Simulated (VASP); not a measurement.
Input of a VASP 6.6.1 run:

The input INCAR:

```
  PREC = Accurate
  ENCUT = 600
  EDIFF = 1E-7
  ISMEAR = 0
  SIGMA = 0.1
  LREAL = False
  LASPH = True
  NELM = 200
  ALGO = Normal
  ISIF = 3
  LWAVE = False
  LCHARG = False
  GGA = PE
  IBRION = 2
  NSW = 100
  EDIFFG = -0.01
  GGA_COMPAT = False
  NELMIN = 4
  LMAXMIX = 6
```

The input KPOINTS:

```
regular mesh
0
Gamma
  14 14 14
```

POSCAR

```
SmO3
1.0
   -2.3413207377      2.3413207377      2.3413207377
    2.3413207377     -2.3413207377      2.3413207377
    2.3413207377      2.3413207377     -2.3413207377
Sm O
1 3
Direct
    0.0000000000      0.0000000000      0.0000000000
    0.0000000000      0.5000000000      0.5000000000
    0.5000000000      0.0000000000      0.5000000000
    0.5000000000      0.5000000000      0.0000000000
```

Potentials or basis: VASP PAW PBE potentials, release 64 (Sm_3, O), 4f in core.

Command:

```console
$ cat potpaw_PBE.64/Sm_3/POTCAR potpaw_PBE.64/O/POTCAR > POTCAR
$ mpirun -np 1 vasp_std > vasp.out
```

Task: Predict the band gap on the k mesh.

Result: Zero (an odd number of electrons rules out a gap without spin polarisation).

Task: Predict the space group after relaxing (to 0.1 Å).

Result: Im-3m (No. 229).

Task: What does it give for the relaxed volume?

Result: 12.93 Å³/atom.

Task: Predict the relaxed cell.

Result: a = 4.065 Å, b = 4.065 Å, c = 4.065 Å, α = 109.47°, β = 109.47°, γ = 109.47°.

Final structure:
```
Sm O
1.0
    -2.34712    2.34712    2.34712
     2.34712   -2.34712    2.34712
     2.34712    2.34712   -2.34712
Sm O
1 3
Direct
  0.00000 0.00000 0.00000
  0.00000 0.50000 0.50000
  0.50000 0.00000 0.50000
  0.50000 0.50000 0.00000
```

Caveat: spin-orbit coupling is left out, which moves the levels of the heavy elements; the 4f electrons are frozen in the core, so they carry no moment and show no levels; an odd number of electrons without spin polarisation forces a metal; a magnetic or distorted state may lie lower; the run has no spin polarisation. Spin polarisation is off, so any magnetic state and its effect on volume and gap are missing.

Run time: the PBE cell relaxation behind this (4 atoms in its input) took 1.9 min on one MPI rank of AMD EPYC 9R45 (Zen 5). The host was shared, so the time is rough.
